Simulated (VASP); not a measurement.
**Ta: elastic constants with pbesol exchange, pbe correlation**

Crystal: Ta.

```
Ta
1.0
    -1.65128    1.65128    1.65128
     1.65128   -1.65128    1.65128
     1.65128    1.65128   -1.65128
Ta
1
Direct
  0.00000 0.00000 0.00000
```

```
Program                   : VASP 6.6.1
Task                      : elastic constants
Functional                : pbesol exchange, pbe correlation
Potentials or basis       : VASP PAW PBE potentials, release 64 (Ta_pv)
Cutoff                    : 500 eV
k mesh                    : 8 × 8 × 8
Occupations               : fermi-dirac, width 0.05 eV
Spin                      : collinear spin
Starting moments          : [0.5] μB
Dipole correction         : no
Ions in elastic constants : relaxed
Further INCAR settings    : ALGO = Normal; EDIFF = 1e-08; IBRION = 6; POTIM = 0.015; NSW = 1; ISIF = 3
```

* Net moment: 0.00 μB per cell
* Valence electrons inside the program's atomic spheres: Ta 8.93
* Elastic constants C11, C12, C44: 271, 153, 108 GPa
* Voigt bulk modulus: 193 GPa

Elastic tensor in Voigt notation (GPa, in the Cartesian axes of the cell as first typed):
```
271 153 153   0   0   0
153 271 153   0   0   0
153 153 271   0   0   0
  0   0   0 108   0   0
  0   0   0   0 108   0
  0   0   0   0   0 108
```

Clamped-ion elastic tensor (GPa):
```
271 153 153   0   0   0
153 271 153   0   0   0
153 153 271   0   0   0
  0   0   0 108   0   0
  0   0   0   0 108   0
  0   0   0   0   0 108
```

Wall time 3.9 min on 1 thread of Intel(R) Xeon(R) Platinum 8375C CPU @ 2.90GHz (Ice Lake) (shared host), peak memory 0.22 GiB.

Pressure term: the cell is under a tension of 6.5 GPa (a pressure of −6.5 GPa), the mean of the first three numbers on the first "in kB" line of OUTCAR. With IBRION = 6, VASP's tables follow a convention in which the nine constants of the upper-left block (C11, C12, …, C33) lack the cell's pressure, while stability, moduli and sound speeds follow from the slopes of stress against strain, which include it. So 6.5 GPa was taken from those nine, and the others, such as C44, are unchanged. That makes C11 271 GPa in place of 277, and the Voigt bulk modulus 193 GPa in place of 199.

Caveat: the cell is under stress, which shifts elastic constants; the PAW data sets were made with another functional, which shifts forces and pressure a little.
